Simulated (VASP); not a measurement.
# Si8O15 (a cell with a defect) (vacancy hop of O) in VASP: a series of runs, part 2 of 2

VASP 6.6.1. Earlier steps stand in the parts before.

**3. Single point, PBE**

Input file INCAR:

```
SYSTEM = Si8O15
PREC = Accurate
ENCUT = 520
EDIFF = 1E-6
ISMEAR = -1
SIGMA = 0.01
LREAL = .False.
LASPH = .True.
NELM = 120
ALGO = Normal
ISIF = 2
LWAVE = .False.
LCHARG = .False.
GGA = PE
NELECT = 120.0
NBANDS = 78
GGA_COMPAT = .False.
```

Input file KPOINTS:

```
Automatic mesh
0
Gamma
  1 1 1
  0 0 0
```

Input file POSCAR:

```
Si8O15
1.0
    0.0000000000      5.0813926900      7.0944098900
    5.0813926900      0.0000000000      7.0944098900
    5.0813926900      5.0813926900      0.0000000000
Si O
8 15
Direct
    0.2278745990      0.2593598649      0.5601306279
    0.7335824523      0.7654971280      1.0364649636
    0.1615683707      0.5826301013      0.1233735908
    0.6700477682      0.0747229853      0.6025387832
    0.3017655590      1.0037113085      0.3257114329
    0.8312582073      0.4191211953      0.8954796253
    0.0068502901     -0.0098984647      0.1966504159
    0.5641233797      0.4023602470      0.7692331257
    0.0568313030      0.3690193382      0.7575934527
    0.5426543462      0.8993260523      0.2222944065
    0.6358771609      0.2932976545      0.5911602637
    1.1544641660      0.7793744778      0.1073342013
    0.4693369247      0.1184258441      0.5742328845
    0.9592925789      0.6434624319      1.0803010192
    0.1732877673      1.0170853759      0.2106197791
    0.6809672367      0.4951419999      0.7410773563
   -0.1437096146      0.2034050659      0.0457396228
    0.1898608396      0.1044476416      0.5270678101
    0.7097285238      0.6010234829      1.0214840663
    0.3743537074      0.4378795987      0.9556320686
    0.8785375188     -0.0445735821      0.4291218977
    0.1939815765      0.4304635950      0.3479054942
    0.7093848208      0.9476041582      0.8342494698
```

Potentials or basis: VASP PAW PBE potentials, release 64 (Si, O).

Launch:

```bash
$ cat potpaw_PBE.64/Si/POTCAR potpaw_PBE.64/O/POTCAR > POTCAR
$ mpirun -np 1 vasp_gam > vasp.out
```

OUTCAR:

```text
SYSTEM = Si8O15
   PREC = Accurate
   ENCUT = 520
   EDIFF = 1E-6
   ISMEAR = -1
   LREAL = .False.
   LASPH = .True.
   NELM = 120
   ISIF = 2
   GGA = PE
   NELECT = 120.0

 ion  position               nearest neighbor table
   1  0.228  0.259  0.560-  22 1.60  13 1.62   9 1.63  18 1.71   5 2.92   6 3.04
   2  0.734  0.765  0.036-  14 1.60  23 1.61  19 1.63  10 1.67   6 3.05   5 3.10   4 3.14
   3  0.162  0.583  0.123-  22 1.60  14 1.60  12 1.63  20 1.68   7 3.06
   4  0.670  0.075  0.603-  23 1.60  13 1.61  21 1.63  11 1.70   8 2.98   7 3.09   2 3.14
[... 312 lines left out ...]
  Total      -19.6841925     -9.7828788    -15.3141158      1.9417307     -2.2991401      0.1021673
  in kB      -86.0828025    -42.7824315    -66.9716070      8.4915661    -10.0545870      0.4467973
  external PRESSURE =     -65.2789470 kB  Pullay stress =       0.0000000 kB

 VOLUME and BASIS-vectors are now :
 -----------------------------------------------------------------------------
  energy-cutoff  :      520.00
  volume of cell :      366.36
      direct lattice vectors                 reciprocal lattice vectors
     0.000000000  5.081392690  7.094409890    -0.098398221  0.098398221  0.070478025
     5.081392690  0.000000000  7.094409890     0.098398221 -0.098398221  0.070478025
     5.081392690  5.081392690  0.000000000     0.098398221  0.098398221 -0.070478025

 POSITION                                       TOTAL-FORCE (eV/Angst)
 -----------------------------------------------------------------------------------
      4.16415      4.00416      3.45664        -0.159008     -0.092960      0.037563
      4.07508      3.91291     10.63509        -0.033248      0.024606      0.174739
      3.58748      1.44790      5.27965         0.272216      0.248608      0.295853
      3.44143      6.46651      5.28371        -0.217142     -0.050470      0.327911
      1.67393      3.18846      2.16718        -0.164472     -0.010462      0.327184
      6.68000      8.77423      8.87070        -0.142094      0.018510     -0.378383
[... 15 lines left out ...]
      3.95520      2.75354      4.43007         0.071362      0.032342      0.184788
      9.05430      7.84381     11.75536        -0.049490     -0.004773     -0.124534
 -----------------------------------------------------------------------------------
    total drift:                               -0.000051     -0.000123      0.000688

  FREE ENERGIE OF THE ION-ELECTRON SYSTEM (eV)
  ---------------------------------------------------
  free  energy   TOTEN  =      -181.5034933564 eV

  energy  without entropy=     -181.5034933564  energy(sigma->0) =     -181.50349336
```

stdout:

```text
POSCAR found type information on POSCAR SiO
 POSCAR found :  2 types and      23 ions
 scaLAPACK will be used
 -----------------------------------------------------------------------------
|                                                                             |
|                                                                             |
|     You have a (more or less) 'large supercell' and for larger cells it     |
|     might be more efficient to use real-space projection operators.         |
|     Therefore, try LREAL= Auto in the INCAR file.                           |
|     Mind: For very accurate calculation, you might also keep the            |
|     reciprocal projection scheme (i.e. LREAL=.FALSE.).                      |
|                                                                             |
 -----------------------------------------------------------------------------

 LDA part: xc-table for (Slater+PW92), standard interpolation
 POSCAR, INCAR and KPOINTS ok, starting setup
 FFT: planning ... GRIDC
 FFT: planning ... GRID_SOFT
 FFT: planning ... GRID
 WAVECAR not read
 entering main loop
 the old and the new charge density differ
 old charge density:   122.00000 new  120.00000
    0.391E+01
```

Run time: 62 s. Hardware: 1 thread of Intel Xeon Platinum 8488C (Sapphire Rapids), shared host; peak memory 0.53 GiB.

What came out:

```
Free energy   : -181.5035 eV
Largest force : 0.841 eV/Å
```

Forces in eV/Å, atoms in the order of the input:
```
Si  -0.159 -0.093  0.038
Si  -0.033  0.025  0.175
Si   0.272  0.249  0.296
Si  -0.217 -0.050  0.328
Si  -0.164 -0.010  0.327
Si  -0.142  0.019 -0.378
Si   0.077  0.328 -0.022
Si   0.127  0.273  0.276
O   -0.240  0.022 -0.267
O    0.438  0.158 -0.701
O   -0.020 -0.256 -0.390
O   -0.387 -0.421 -0.384
O    0.217  0.011 -0.027
O   -0.026  0.078 -0.034
O    0.280  0.352  0.053
O    0.053  0.186  0.065
O    0.109 -0.280  0.307
O   -0.626  0.112  0.399
O   -0.045 -0.022  0.117
O    0.109 -0.418 -0.081
O    0.355 -0.287 -0.156
O    0.071  0.032  0.185
O   -0.049 -0.005 -0.125
```

Levels at points of the mesh, in eV from the Fermi level:
```
           k point  band 58  band 59  band 60  band 61  band 62  band 63
(0.00, 0.00, 0.00)    -0.78    -0.52    -0.30     3.61     5.06     5.29
```

Caveat: the k points lie up to 0.98 Å⁻¹ apart; the cell carries a net charge on a neutralising background, which shifts energy and pressure; the cell is charged against a uniform background, so pressure and absolute levels hang on convention.

**4. Single point, PBE**

Input file INCAR:

```
SYSTEM = Si8O15
  ALGO = Normal
  EDIFF = 1E-6
  ENCUT = 520
  GGA = PE
  GGA_COMPAT = .FALSE.
  ISIF = 2
  ISMEAR = -1
  LASPH = .TRUE.
  LCHARG = .FALSE.
  LREAL = .FALSE.
  LWAVE = .FALSE.
  NBANDS = 78
  NELECT = 120.0
  NELM = 120
  PREC = Accurate
  SIGMA = 0.01
```

Input file KPOINTS:

```
k-points
0
G
  1 1 1
  0 0 0
```

Input file POSCAR:

```
Si8O15
1.0
    0.0000000000      5.0813926900      7.0944098900
    5.0813926900      0.0000000000      7.0944098900
    5.0813926900      5.0813926900      0.0000000000
Si O
8 15
Direct
    0.2490497863      0.2678387297      0.5479856422
    0.7609688549      0.7379973967      1.0284561226
    0.1616037195      0.5728679393      0.1109733247
    0.6556967435      0.1070506990      0.6318337425
    0.4722105026      0.8244296892      0.4708776019
    0.7948822816      0.4657010705      0.8363730662
   -0.1195730143      0.0424981048      0.1601947518
    0.4868004692      0.5092840691      0.6869232250
    0.0147063551      0.3965317951      0.6852940615
    0.6079923057      0.8364099996      0.2400181243
    0.6702297694      0.2885184712      0.6176045704
    1.0514374465      0.8249692182      0.0936950703
    0.4133731481      0.2082695351      0.6621668334
    0.9925382819      0.5675921831      1.0800958644
    0.3617666859      0.7138931813      0.5117363616
    0.6202305521      0.6028469320      0.6726836942
   -0.1917905256      0.2537904673     -0.0081076248
    0.3189146205      0.0432974648      0.5389862083
    0.6958229007      0.6219707065      0.9815428374
    0.3624376666      0.4915752948      0.9207853389
    0.7843848636      0.0363999642      0.4002238386
    0.2501085704      0.4199986089      0.3211873670
    0.7571412709      0.9155169465      0.8228987870
```

Potentials or basis: VASP PAW PBE potentials, release 64 (Si, O).

Launch:

```bash
$ cat potpaw_PBE.64/Si/POTCAR potpaw_PBE.64/O/POTCAR > POTCAR
$ mpirun -np 1 vasp_gam > vasp.out
```

OUTCAR:

```text
SYSTEM = Si8O15
   EDIFF = 1E-6
   ENCUT = 520
   GGA = PE
   ISIF = 2
   ISMEAR = -1
   LASPH = .TRUE.
   LREAL = .FALSE.
   NELECT = 120.0
   NELM = 120
   PREC = Accurate

 ion  position               nearest neighbor table
   1  0.249  0.268  0.548-   9 1.62  13 1.62  22 1.63  18 1.65   4 3.07
   2  0.761  0.738  0.028-  14 1.62  19 1.63  23 1.63  10 1.65   3 3.00   6 3.01   5 3.15
   3  0.162  0.573  0.111-  14 1.61  22 1.61  20 1.62  12 1.69   2 3.00   8 3.14
   4  0.656  0.107  0.632-  13 1.62  23 1.62  11 1.63  21 1.67   8 2.91   1 3.07
   5  0.472  0.824  0.471-  18 1.59  10 1.60  15 1.65  16 1.86   8 2.48   2 3.15
   6  0.795  0.466  0.836-   9 1.59  19 1.60  17 1.67  16 1.74   2 3.01   8 3.04
   7  0.880  0.042  0.160-  21 1.57  12 1.57  17 1.59
   8  0.487  0.509  0.687-  20 1.59  11 1.61  15 1.63  16 1.77   5 2.48   4 2.91   6 3.04   3 3.14

   9  0.015  0.397  0.685-   6 1.59   1 1.62
  10  0.608  0.836  0.240-   5 1.60   2 1.65
  11  0.670  0.289  0.618-   8 1.61   4 1.63
  12  0.051  0.825  0.094-   7 1.57   3 1.69
  13  0.413  0.208  0.662-   4 1.62   1 1.62
  14  0.993  0.568  0.080-   3 1.61   2 1.62
  15  0.362  0.714  0.512-   8 1.63   5 1.65
  16  0.620  0.603  0.673-   6 1.74   8 1.77   5 1.86
  17  0.808  0.254  0.992-   7 1.59   6 1.67
  18  0.319  0.043  0.539-   5 1.59   1 1.65
  19  0.696  0.622  0.982-   6 1.60   2 1.63
  20  0.362  0.492  0.921-   8 1.59   3 1.62
  21  0.784  0.036  0.400-   7 1.57   4 1.67
  22  0.250  0.420  0.321-   3 1.61   1 1.63
  23  0.757  0.916  0.823-   4 1.62   2 1.63

  LATTYP: Found a body centered tetragonal cell.
 ALAT       =     7.1861744579
 C/A-ratio  =     1.9744608015

  Lattice vectors:

 A1 = (  -5.0813926900,   0.0000000000,   7.0944098900)
 A2 = (   5.0813926900,   0.0000000000,   7.0944098900)
 A3 = (   0.0000000000,   5.0813926900,  -7.0944098900)

Analysis of symmetry for initial positions (statically):
=====================================================================
[... 165 lines left out ...]
  Thomas-Fermi vector in A             =   2.265181
   LORBIT       =      0    0 simple, 1 ext, 2 COOP (PROOUT), +10 PAW based schemes
   GGA     = PE    functional components
   LHFCALC =     F    Hartree Fock is set to
   AEXX    =    0.0000 exact exchange contribution
   IVDW    =     0    specifies the selected vdW correction
   LEPSILON=     F    determine dielectric tensor
   LRPA    =     F    only Hartree local field effects (RPA)
 non-spin polarized calculation
  energy-cutoff  :      520.00
  volume of cell :      366.36
 maximum number of plane-waves:      4932
 NGX is ok and might be reduce to    70
   NGX = 33   NGY = 33   NGZ = 27

 number of electron     119.9999995 magnetization

 Free energy of the ion-electron system (eV)
  ---------------------------------------------------
  ext. energy  EPLUGINS =         0.00000000
  ---------------------------------------------------
  free energy    TOTEN  =      -181.93501848 eV

  energy without entropy =     -181.93501848  energy(sigma->0) =     -181.93501848

 E-fermi :  -0.3929     XC(G=0):  -7.8096

 val. band max:       -0.7280158329   @ k =   0.0000   0.0000   0.0000
 cond. band min:       3.6401698532   @ k =   0.0000   0.0000   0.0000
 fundamental gap:      4.3681856860
 Fermi energy:        -0.3929334397

 k-point     1 :       0.0000    0.0000    0.0000
  band No.  band energies     occupation
      1     -20.3742      2.00000
      2     -19.7504      2.00000
      3     -19.3072      2.00000
      4     -19.1346      2.00000
      5     -19.0830      2.00000
      6     -18.8523      2.00000
[... 64 lines left out ...]
     71       8.7294      0.00000
     72       8.8302      0.00000
 [bands above 72 left out]

------------------------ aborting loop because EDIFF is reached ----------------------------------------

  FORCE on cell =-STRESS in cart. coord.  units (eV):
  Direction    XX          YY          ZZ          XY          YZ          ZX
  --------------------------------------------------------------------------------------
  -------------------------------------------------------------------------------------
  Total      -14.3765909    -20.9315746    -11.8834248      0.1239208      6.3810216      0.3738866
  in kB      -62.8716280    -91.5378471    -51.9685279      0.5419300     27.9054486      1.6350787
  external PRESSURE =     -68.7926677 kB  Pullay stress =       0.0000000 kB

 VOLUME and BASIS-vectors are now :
 -----------------------------------------------------------------------------
  energy-cutoff  :      520.00
  volume of cell :      366.36
      direct lattice vectors                 reciprocal lattice vectors
     0.000000000  5.081392690  7.094409890    -0.098398221  0.098398221  0.070478025
     5.081392690  0.000000000  7.094409890     0.098398221 -0.098398221  0.070478025
     5.081392690  5.081392690  0.000000000     0.098398221  0.098398221 -0.070478025

 POSITION                                       TOTAL-FORCE (eV/Angst)
 -----------------------------------------------------------------------------------
      4.14552      4.05005      3.66702        -0.054361     -0.035918     -0.050817
      3.89465      4.01138     10.63428         0.023251     -0.132455      0.014753
      3.47487      1.38507      5.21064        -0.023838      0.062352      0.147960
      3.75456      6.54245      5.41124        -0.143133      0.101264     -0.072499
      6.58197      4.79220      9.19890         0.024184     -0.434686     -0.003838
      6.61635      8.28905      8.94310        -0.001194     -0.132138     -0.096096
[... 15 lines left out ...]
      3.76626      2.90298      4.75402         0.027103     -0.008162     -0.044946
      8.83357      8.02880     11.86652         0.039013     -0.037824     -0.045389
 -----------------------------------------------------------------------------------
    total drift:                                0.000329     -0.000812      0.000534

  FREE ENERGIE OF THE ION-ELECTRON SYSTEM (eV)
  ---------------------------------------------------
  free  energy   TOTEN  =      -181.9350184797 eV

  energy  without entropy=     -181.9350184797  energy(sigma->0) =     -181.93501848
```

OSZICAR:

```text
N       E                     dE             d eps       ncg     rms          rms(c)
DAV:   1     0.113130209702E+04    0.11313E+04   -0.68764E+04   156   0.146E+03
DAV:   2    -0.106761602624E+03   -0.12381E+04   -0.12107E+04   210   0.359E+02
DAV:   3    -0.202904380211E+03   -0.96143E+02   -0.95718E+02   192   0.112E+02
DAV:   4    -0.204574284930E+03   -0.16699E+01   -0.16667E+01   192   0.159E+01
DAV:   5    -0.204606269335E+03   -0.31984E-01   -0.31937E-01   200   0.218E+00    0.389E+01
DAV:   6    -0.182055140375E+03    0.22551E+02   -0.94706E+01   184   0.336E+01    0.183E+01
DAV:   7    -0.181993338936E+03    0.61801E-01   -0.32315E+00   200   0.655E+00    0.681E+00
DAV:   8    -0.181930543344E+03    0.62796E-01   -0.23147E-01   200   0.242E+00    0.280E+00
DAV:   9    -0.181931275511E+03   -0.73217E-03   -0.72325E-02   192   0.138E+00    0.466E-01
DAV:  10    -0.181934110553E+03   -0.28350E-02   -0.15584E-02   192   0.610E-01    0.354E-01
DAV:  11    -0.181934857246E+03   -0.74669E-03   -0.18016E-03   184   0.207E-01    0.162E-01
DAV:  12    -0.181935043337E+03   -0.18609E-03   -0.68827E-04   184   0.121E-01    0.417E-02
DAV:  13    -0.181935034199E+03    0.91372E-05   -0.14830E-04   192   0.714E-02    0.394E-02
DAV:  14    -0.181935025908E+03    0.82915E-05   -0.75388E-05   192   0.412E-02    0.206E-02
DAV:  15    -0.181935020197E+03    0.57109E-05   -0.15271E-05   176   0.187E-02    0.587E-03
DAV:  16    -0.181935018746E+03    0.14506E-05   -0.25114E-06   160   0.829E-03    0.318E-03
DAV:  17    -0.181935018480E+03    0.26667E-06   -0.13315E-06   128   0.573E-03
   1 F= -.18193502E+03 E0= -.18193502E+03  d E =-.199051E-14
```

stdout:

```text
POSCAR found type information on POSCAR SiO
 POSCAR found :  2 types and      23 ions
 scaLAPACK will be used
 -----------------------------------------------------------------------------
|                                                                             |
|                                                                             |
|     You have a (more or less) 'large supercell' and for larger cells it     |
|     might be more efficient to use real-space projection operators.         |
|     Therefore, try LREAL= Auto in the INCAR file.                           |
|     Mind: For very accurate calculation, you might also keep the            |
|     reciprocal projection scheme (i.e. LREAL=.FALSE.).                      |
|                                                                             |
 -----------------------------------------------------------------------------

 LDA part: xc-table for (Slater+PW92), standard interpolation
 POSCAR, INCAR and KPOINTS ok, starting setup
 FFT: planning ... GRIDC
 FFT: planning ... GRID_SOFT
 FFT: planning ... GRID
 WAVECAR not read
 entering main loop
 the old and the new charge density differ
 old charge density:   122.00000 new  120.00000
    0.389E+01
```

Run time: 76 s. Hardware: 1 thread of Intel Xeon Platinum 8488C (Sapphire Rapids), shared host; peak memory 0.54 GiB.

What came out:

```yaml
Free_energy: -181.9350 eV
Largest_force: 0.435 eV/Å
```

Forces on the atoms (eV/Å):
```
Si  -0.054 -0.036 -0.051
Si   0.023 -0.132  0.015
Si  -0.024  0.062  0.148
Si  -0.143  0.101 -0.072
Si   0.024 -0.435 -0.004
Si  -0.001 -0.132 -0.096
Si   0.041  0.099  0.077
Si   0.101  0.232 -0.078
O   -0.028  0.167  0.015
O   -0.114  0.000  0.178
O    0.034 -0.046  0.005
O   -0.110  0.063 -0.070
O    0.044 -0.059  0.026
O   -0.052  0.029 -0.036
O   -0.009 -0.150  0.007
O   -0.020  0.264 -0.147
O   -0.072 -0.054 -0.012
O    0.169  0.004  0.083
O    0.061  0.066  0.021
O   -0.065 -0.049  0.103
O    0.128  0.051 -0.021
O    0.027 -0.008 -0.045
O    0.039 -0.038 -0.045
```

Levels at points of the mesh, in eV from the Fermi level:
| k point | band 56 | band 57 | band 58 | band 59 | band 60 | band 61 | band 62 | band 63 | band 64 | band 65 |
| --- | --- | --- | --- | --- | --- | --- | --- | --- | --- | --- |
| (0.00, 0.00, 0.00) | -0.87 | -0.82 | -0.62 | -0.39 | -0.34 | 4.03 | 5.50 | 6.16 | 7.17 | 8.03 |

Caveat: the k points lie up to 0.98 Å⁻¹ apart; the cell carries a net charge on a neutralising background, which shifts energy and pressure; the cell is charged against a uniform background, so pressure and absolute levels hang on convention.
